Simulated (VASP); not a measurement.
Crystal: Ca2Se.

```xyz
6
Lattice="-3.4050 3.4050 2.7728 3.4050 -3.4050 2.7728 3.4050 3.4050 -2.7728" Properties=species:S:1:pos:R:3 pbc="T T T"
Ca    4.5022    1.0972    0.0000
Ca    2.3078    1.0972    2.7728
Ca   -1.0972    2.3078    2.7728
Ca    1.0972    2.3078    0.0000
Se    0.0000    0.0000    4.1592
Se    0.0000    0.0000    1.3864
```

The cell was built from a structure type or drawn by symmetry, and may not be a known phase.

- Program: VASP 6.6.1
- Task: relaxation of cell and atoms
- Functional: PBE
- Potentials or basis: VASP PAW PBE potentials, release 64 (Ca_sv, Se)
- Cutoff: 600 eV
- k mesh: 4 × 4 × 4
- Occupations: gaussian, width 0.1 eV
- Spin: no spin polarisation

At the start: pressure 19.5 GPa; volume 21.43 Å³/atom.

Where does the relaxation end?

Over 13 steps the energy falls by 651.4 meV/atom and the volume is 30.10 Å³/atom (+40.4 %); space group I4/mcm (No. 140, to 0.1 Å) before and after.

Step by step:
```csv
step,energy change (eV),largest force (eV/Å),pressure (GPa),volume (Å³)
1,0.0000,0.6893,19.50,128.59
2,-2.8691,0.5920,-0.44,183.18
3,-2.8680,0.5919,-1.88,193.59
4,-2.8798,0.5937,-1.30,189.11
5,-3.4162,0.6909,-1.23,187.97
6,-3.5830,0.7129,-1.05,186.94
7,-3.5925,0.7383,-0.33,184.11
8,-3.6375,0.7326,-0.74,185.63
9,-3.7765,0.5021,0.00,180.65
10,-3.8502,0.1579,1.64,172.19
11,-3.9060,0.0292,-0.07,180.76
12,-3.9072,0.0096,0.13,179.63
13,-3.9085,0.0041,-0.03,180.59
```

Final structure:
```cif
data_structure
_symmetry_space_group_name_H-M 'P 1'
_symmetry_Int_Tables_number 1
_cell_length_a 6.1703
_cell_length_b 6.1703
_cell_length_c 6.1703
_cell_angle_alpha 110.725
_cell_angle_beta 110.725
_cell_angle_gamma 106.992
_cell_volume 180.59
loop_
_atom_site_label
_atom_site_type_symbol
_atom_site_fract_x
_atom_site_fract_y
_atom_site_fract_z
_atom_site_occupancy
Ca1 Ca 0.19107 0.69107 0.88215 1
Ca2 Ca 0.69107 0.80893 0.50000 1
Ca3 Ca 0.80893 0.30893 0.11785 1
Ca4 Ca 0.30893 0.19107 0.50000 1
Se1 Se 0.75000 0.75000 0.00000 1
Se2 Se 0.25000 0.25000 0.00000 1
```

Caveat: the k points lie up to 0.31 Å⁻¹ apart in the final cell; the volume moved by over 15 % at a fixed basis, so the end points are rough.

Run time: the PBE cell relaxation behind this (6 atoms in its input) needed 16 min (wall time) on one MPI rank of Intel Xeon Platinum 8259CL (Skylake/Cascade Lake). Launch command: `mpirun -np 1 vasp_std > vasp.out`. The host was shared, so the time is rough.
